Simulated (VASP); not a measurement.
Here is a VASP 6.6.1 calculation.

Contents of INCAR:

```
  PREC = Accurate
  ENCUT = 500
  EDIFF = 1E-7
  ISMEAR = 0
  SIGMA = 0.05
  LREAL = False
  LASPH = True
  NELM = 120
  ALGO = Normal
  ISIF = 8
  LWAVE = False
  LCHARG = False
  IBRION = 2
  NSW = 80
  EDIFFG = -0.01
  GGA_COMPAT = False
  NELMIN = 4
```

The input KPOINTS:

```
Automatic mesh
0
Gamma
  6 6 6
```

File POSCAR:

```
ScGa3
1.0
    4.0950000000      0.0000000000      0.0000000000
    0.0000000000      4.0950000000      0.0000000000
    0.0000000000      0.0000000000      4.0950000000
Sc Ga
1 3
Direct
    0.0000000000      0.0000000000      0.0000000000
    0.0000000000      0.5000000000      0.5000000000
    0.5000000000      0.0000000000      0.5000000000
    0.5000000000      0.5000000000      0.0000000000
```

Potentials or basis: VASP PAW LDA potentials, release 64 (Sc_sv, Ga_d).

The run is started by

```sh
$ cat potpaw_LDA.64/Sc_sv/POTCAR potpaw_LDA.64/Ga_d/POTCAR > POTCAR
$ mpirun -np 1 vasp_std > vasp.out
```

Problem. Predict the band gap on the k mesh.

Solution. Zero (bands 25 and 26 overlap by 3.64 eV).

Problem. Estimate the relaxed volume.

Solution. 16.08 Å³/atom.

Step by step:
```
step  energy change (eV)  largest force (eV/Å)  pressure (GPa)  volume (Å³)
   1              0.0000                0.0000           -5.33        68.67
   2             -0.0698                0.0000            1.68        63.15
   3             -0.0759                0.0000            0.00        64.30
```

LDA usually gives volumes a few per cent too small. Zero-point motion and thermal expansion aren't in these numbers.

Cost: the LDA cell relaxation behind this (4 atoms in its input) took 53 s of wall time on one MPI rank of Intel Xeon 8481C. The host was shared with other jobs, which can slow a run.
